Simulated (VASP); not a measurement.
# C in VASP: further runs, part 2 of 2

VASP 6.6.1. The steps go on from the part before.

### 3 Single point, PBE+D3(BJ) (strain along x -0.020, then relaxed in part)

Input file INCAR:

```
SYSTEM = C
PREC     = Accurate       ! precision mode
ENCUT    = 520            ! plane-wave cutoff, eV
EDIFF    = 1E-7           ! SCF threshold, eV
ISMEAR   = 0              ! smearing method
SIGMA    = 0.1            ! smearing width, eV
LREAL    = .FALSE.        ! projectors in reciprocal space
LASPH    = .TRUE.         ! aspherical terms in the spheres
NELM     = 100            ! most SCF steps
ALGO     = Normal         ! electronic algorithm
ISIF     = 2              ! what is computed and relaxed
LWAVE    = .FALSE.        ! write WAVECAR
LCHARG   = .FALSE.        ! write CHGCAR
LDIPOL   = .TRUE.       
IDIPOL   = 3            
DIPOL    = 0.5 0.5 0.500
GGA      = PE             ! functional
IVDW     = 12             ! dispersion correction
NBANDS   = 11             ! bands
```

Input file KPOINTS:

```
regular mesh
0
G
  21 21 1
  0 0 0
```

Input file POSCAR:

```
C
1.0
    2.4163543561      0.0000000000      0.0000000000
   -1.2081771780      2.1353308745      0.0000000000
    0.0000000000      0.0000000000     26.0024025614
C
2
Direct
    0.6661730351      0.3323460702      0.5000000000
    0.3338269649      0.6676539298      0.5000000000
```

Potentials or basis: VASP PAW PBE potentials, release 64 (C).

The run is started by

```bash
> cat potpaw_PBE.64/C/POTCAR > POTCAR
> mpirun -np 1 vasp_std > vasp.out
```

OUTCAR:

```text
SYSTEM = C
   PREC = Accurate
   ENCUT = 520
   EDIFF = 1E-7
   ISMEAR = 0
   LREAL = .FALSE.
   LASPH = .TRUE.
   NELM = 100
   ISIF = 2
   GGA = PE
   IVDW = 12
 IVDW          = 12

 ion  position               nearest neighbor table
   1  0.666  0.332  0.500-   2 1.40   2 1.40   2 1.42
   2  0.334  0.668  0.500-   1 1.40   1 1.40   1 1.42

  LATTYP: Found a base centered orthorhombic cell.
 ALAT       =     2.4163543561
 B/A-ratio  =     1.7673987833
 C/A-ratio  =    10.7610055188

  Lattice vectors:

 A1 = (   1.2081771780,  -2.1353308745,   0.0000000000)
 A2 = (   1.2081771781,   2.1353308745,   0.0000000000)
 A3 = (   0.0000000000,   0.0000000000,  26.0024025614)

Analysis of symmetry for initial positions (statically):
=====================================================================
 Subroutine PRICEL returns:
 Original cell was already a primitive cell.

 Routine SETGRP: Setting up the symmetry group for a
 base centered orthorhombic supercell.

 Subroutine GETGRP returns: Found  8 space group operations
 (whereof  8 operations were pure point group operations)
 out of a pool of  8 trial point group operations.

The static configuration has the point symmetry D_2h.

Analysis of symmetry for dynamics (positions and initial velocities):
=====================================================================
 Subroutine PRICEL returns:
 Original cell was already a primitive cell.

 Routine SETGRP: Setting up the symmetry group for a
 base centered orthorhombic supercell.

 Subroutine GETGRP returns: Found  8 space group operations
 (whereof  8 operations were pure point group operations)
 out of a pool of  8 trial point group operations.

The dynamic configuration has the point symmetry D_2h.

 Subroutine INISYM returns: Found  8 space group operations
 (whereof  8 operations are pure point group operations),
[... 125 lines left out ...]
   LEPSILON=     F    determine dielectric tensor
   LRPA    =     F    only Hartree local field effects (RPA)
 non-spin polarized calculation
 Gauss-broadening in eV      SIGMA  =   0.10
  energy-cutoff  :      520.00
  volume of cell :      134.17
 maximum number of plane-waves:      3676
 NGX is ok and might be reduce to    18

 number of electron       7.9999998 magnetization

 dipolmoment           0.000000      0.000000     -0.000000 electrons x Angstroem

 Free energy of the ion-electron system (eV)
  ---------------------------------------------------
  ext. energy  EPLUGINS =         0.00000000
  ---------------------------------------------------
  free energy    TOTEN  =       -18.42452348 eV

  energy without entropy =      -18.42434974  energy(sigma->0) =      -18.42443661

 E-fermi :  -2.9866     XC(G=0):  -1.6762

 val. band max:       -3.0905128784   @ k =   0.3333   0.3333   0.0000
 cond. band min:      -2.8826416355   @ k =   0.3333   0.3333   0.0000
 fundamental gap:      0.2078712429
 Fermi energy:        -2.9865772554

 k-point     1 :       0.0000    0.0000    0.0000
  band No.  band energies     occupation
      1     -22.7584      2.00000
      2     -10.8138      2.00000
      3      -6.1371      2.00000
      4      -5.9014      2.00000
      5       0.1802      0.00000
      6       0.9599      0.00000
      7       1.2342      0.00000
      8       1.6983      0.00000
      9       1.9789      0.00000
     10       2.8861      0.00000
     11       3.2826      0.00000
[... 309 lines left out ...]
 k-point    24 :      -0.4286    0.0476    0.0000
  band No.  band energies     occupation
      1     -18.8200      2.00000
      2     -14.5002      2.00000
      3      -9.5606      2.00000
      4      -6.3708      2.00000
      5       0.1269      0.00000
      6       4.7622      0.00000
      7       5.6673      0.00000
      8       6.5019      0.00000
      9       6.8763      0.00000
     10       7.2996      0.00000
     11       7.5917      0.00000

 [... further k-points ...]

------------------------ aborting loop because EDIFF is reached ----------------------------------------

 vacuum level on the upper side and lower side of the slab       (xc-potential included)        -0.010        -0.010

 Edisp (eV)   -0.17743

 E8    (eV) :    -0.0555

  FORCE on cell =-STRESS in cart. coord.  units (eV):
  Direction    XX          YY          ZZ          XY          YZ          ZX
  --------------------------------------------------------------------------------------
  -------------------------------------------------------------------------------------
  Total       2.51838     0.58974    -0.01119     0.00000     0.00000     0.00000
  in kB      30.07404     7.04256    -0.13358     0.00000     0.00000     0.00000
  external pressure =       12.33 kB  Pullay stress =        0.00 kB

 VOLUME and BASIS-vectors are now :
 -----------------------------------------------------------------------------
  energy-cutoff  :      520.00
  volume of cell :      134.17
      direct lattice vectors                 reciprocal lattice vectors
     2.416354356  0.000000000  0.000000000     0.413846586  0.234155749  0.000000000
    -1.208177178  2.135330875  0.000000000     0.000000000  0.468311498  0.000000000
     0.000000000  0.000000000 26.002402561     0.000000000  0.000000000  0.038457985

 POSITION                                       TOTAL-FORCE (eV/Angst)
 -----------------------------------------------------------------------------------
      1.20818      0.70967     13.00120         0.000000      0.002784     -0.000000
      0.00000      1.42566     13.00120        -0.000000     -0.002784      0.000000
 -----------------------------------------------------------------------------------
    total drift:                                0.000000      0.000000      0.000000

  FREE ENERGIE OF THE ION-ELECTRON SYSTEM (eV)
  ---------------------------------------------------
  free  energy   TOTEN  =       -18.6019523529 eV

  energy  without entropy=      -18.6017786149  energy(sigma->0) =      -18.60186548

 vacuum level on the upper side and lower side of the slab         1.152         1.152
```

Run time: 1.9 min. Hardware: 1 thread of Intel Xeon 6975P-C (Granite Rapids), shared host; peak memory 0.33 GiB.

What came out:

| Quantity | Value |
| --- | --- |
| Free energy | -18.6020 eV |
| Dispersion energy per atom | -0.089 eV |

Forces on the atoms (eV/Å):
```
C    0.000  0.003  0.000
C    0.000 -0.003  0.000
```

Caveat: the cell differs from its parent crystal (strain along x -0.020, then relaxed in part).

### 4 Single point, PBE+D3(BJ) (strain along y -0.020, then relaxed in part)

Input file INCAR:

```
PREC = Accurate ; ENCUT = 520
EDIFF = 1E-7 ; ISMEAR = 0
SIGMA = 0.1 ; LREAL = F
LASPH = T ; NELM = 80
ALGO = Normal ; ISIF = 2
LWAVE = F ; LCHARG = T
LDIPOL = T ; IDIPOL = 3
DIPOL = 0.5 0.5 0.500 ; GGA = PE
IVDW = 12 ; LELF = T
LVHAR = T ; LVACPOTAV = T
NBANDS = 11
```

Input file KPOINTS:

```
Automatic mesh
0
Gamma
  21 21 1
```

Input file POSCAR:

```
C
1.0
    2.4656677103      0.0000000000      0.0000000000
   -1.2328338551      2.0926242570      0.0000000000
    0.0000000000      0.0000000000     26.0024025614
C
2
Direct
    0.6671884077      0.3343768155      0.5000000000
    0.3328115923      0.6656231845      0.5000000000
```

The run is started by

```bash
> cat potpaw_PBE.64/C/POTCAR > POTCAR
> mpirun -np 1 vasp_std > vasp.out
```

Run time: 1.9 min. Hardware: 1 thread of Intel Xeon 6975P-C (Granite Rapids), shared host; peak memory 0.33 GiB.

Results (log left out):

* Free energy: -18.6020 eV
* Dispersion energy per atom: -0.089 eV
* Ionisation potential of the upper face: 4.26 eV

Forces in eV/Å, atoms in the order of the input:
```
C    0.000  0.003  0.000
C    0.000 -0.003  0.000
```

Caveat: the cell differs from its parent crystal (strain along y -0.020, then relaxed in part).

### 5 Single point, PBE+D3(BJ) (strain along x +0.020, then relaxed in part)

Input file INCAR:

```
ALGO = Normal
DIPOL = 0.5 0.5 0.500
EDIFF = 1E-6
ENCUT = 520
GGA = PE
IDIPOL = 3
ISIF = 2
ISMEAR = 0
IVDW = 12
LASPH = T
LCHARG = F
LDIPOL = T
LREAL = F
LWAVE = F
NBANDS = 11
NELM = 80
PREC = Accurate
SIGMA = 0.1
```

Input file KPOINTS:

```
k-points
0
Gamma
  21 21 1
```

Input file POSCAR:

```
C
1.0
    2.5149810645      0.0000000000      0.0000000000
   -1.2574905322      2.1353308745      0.0000000000
    0.0000000000      0.0000000000     26.0024025614
C
2
Direct
    0.6670124034      0.3340248067      0.5000000000
    0.3329875966      0.6659751933      0.5000000000
```

The run is started by

```bash
> cat potpaw_PBE.64/C/POTCAR > POTCAR
> mpirun -np 1 vasp_std > vasp.out
```

Wall time 100 s (1 thread of Intel Xeon 6975P-C (Granite Rapids), shared host); peak memory 0.34 GiB.

It converged, with:

```yaml
Free_energy: -18.6076 eV
Largest_force: 0.004 eV/Å
Dispersion_energy_per_atom: -0.088 eV
```

Forces on the atoms (eV/Å):
```
C    0.000  0.004  0.000
C    0.000 -0.004  0.000
```

Caveat: the cell differs from its parent crystal (strain along x +0.020, then relaxed in part).

### 6 Single point, PBE+D3(BJ) (strain along y +0.020, then relaxed in part)

Input file INCAR:

```
SYSTEM = C
PREC = Accurate
ENCUT = 520
EDIFF = 1E-7
ISMEAR = 0
SIGMA = 0.1
LREAL = .FALSE.
LASPH = .TRUE.
NELM = 80
ALGO = Normal
ISIF = 2
LWAVE = .FALSE.
LCHARG = .TRUE.
LDIPOL = .TRUE.
IDIPOL = 3
DIPOL = 0.5 0.5 0.500
GGA = PE
IVDW = 12
LELF = .TRUE.
LVHAR = .TRUE.
LVACPOTAV = .TRUE.
NBANDS = 11
```

Input file KPOINTS:

```
regular mesh
0
G
  21 21 1
  0 0 0
```

Input file POSCAR:

```
C
1.0
    2.4656677103      0.0000000000      0.0000000000
   -1.2328338551      2.1780374919      0.0000000000
    0.0000000000      0.0000000000     26.0024025614
C
2
Direct
    0.6663562543      0.3327125085      0.5000000000
    0.3336437457      0.6672874915      0.5000000000
```

Potentials or basis: VASP PAW PBE potentials, release 64 (C).

The run is started by

```bash
> cat potpaw_PBE.64/C/POTCAR > POTCAR
> mpirun -np 1 vasp_std > vasp.out
```

It took 2.1 min on 1 thread of Intel Xeon 6975P-C (Granite Rapids), shared host; peak memory 0.34 GiB.

It converged, with:

| Property | Result |
| --- | --- |
| Free energy | -18.6075 eV |
| Dispersion energy per atom | -0.088 eV |
| Ionisation potential of the upper face | 4.43 eV |

Caveat: the cell differs from its parent crystal (strain along y +0.020, then relaxed in part).
